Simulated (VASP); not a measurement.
Runs of VASP 6.6.1 on Na2Pd (fluorite type). The structure is that of space group Fm-3m (No. 225), or close to it. The cells are those of the table. 

| task | cell | cutoff (eV) | pressure (GPa) |
| --- | --- | --- | --- |
| single point | a = 4.116 Å, angles 60.0°, 3 atoms | 500 | (a) |
| single point | a = 4.880 Å, angles 60.0°, 3 atoms | 500 | 0.0 |
| relaxation of cell and atoms | relaxed from a = 4.897 Å, angles 60.0°, 3 atoms | 500 | 0.0 |
| electric field gradients | a = 4.880 Å, angles 60.0°, 3 atoms | 400 | -0.2 |

Alike in all rows: level PBE; potentials or basis VASP PAW PBE potentials, release 64 (Pd, Na_pv); no spin polarisation; k mesh 9 × 9 × 9; smearing fermi-dirac 0.05 eV.

Task: Estimate the missing entries.

Result: (a) 27.9.

Caveats: the cell stands under pressure (at least some runs).

Time and hardware: 4 timed runs behind this (inputs of 3 atoms) took 16 to 39 s of wall time each, on one MPI rank of Intel Xeon (Emerald Rapids) or Intel Xeon 8481C. The hosts were shared, so the times are rough.
